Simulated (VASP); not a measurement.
Input of a VASP 6.6.1 run:

Contents of INCAR:

```
PREC = Accurate ; ENCUT = 500
EDIFF = 1E-6 ; ISMEAR = 0
SIGMA = 0.2 ; LREAL = F
LASPH = T ; NELM = 120
ALGO = Normal ; ISIF = 2
LWAVE = F ; LCHARG = F
GGA = PE ; NBANDS = 42
GGA_COMPAT = F
```

KPOINTS

```
regular mesh
0
Gamma
  4 4 3
```

File POSCAR:

```
Ta5AlB2
1.0
    4.6251312495      0.0000000000      0.0000000000
    0.0000000000      4.6251312495      0.0000000000
    0.0000000000      0.0000000000      5.6314564803
Ta Al B
5 1 2
Direct
    0.5000000000      0.0000000000      0.2595518625
    0.0000000000      0.5000000000      0.2595518625
    0.5000000000      0.0000000000      0.7404481375
    0.0000000000      0.5000000000      0.7404481375
    0.0000000000      0.0000000000      0.0000000000
    0.5000000000      0.5000000000      0.5000000000
    0.5000000000      0.5000000000      0.0000000000
    0.0000000000      0.0000000000      0.5000000000
```

Potentials or basis: VASP PAW PBE potentials, release 64 (Ta_pv, Al, B).

Command:

```console
$ cat potpaw_PBE.64/Ta_pv/POTCAR potpaw_PBE.64/Al/POTCAR potpaw_PBE.64/B/POTCAR > POTCAR
$ mpirun -np 1 vasp_std > vasp.out
```

(1) Estimate the largest force.

(2) Predict the pressure.

(3) Predict the band gap on the k mesh.

## Answers

(1) 0.027 eV/Å.

(2) 0.5 GPa.

(3) zero (bands 32 and 33 overlap by 0.40 eV).

Caveat: the k points lie up to 0.37 Å⁻¹ apart; spin-orbit coupling is left out, which moves the levels of the heavy elements.

Timing: the PBE single point behind this (8 atoms in its input) needed 53 s (wall time) on one MPI rank of Intel Xeon 8481C. The host was shared with other jobs, which can slow a run.
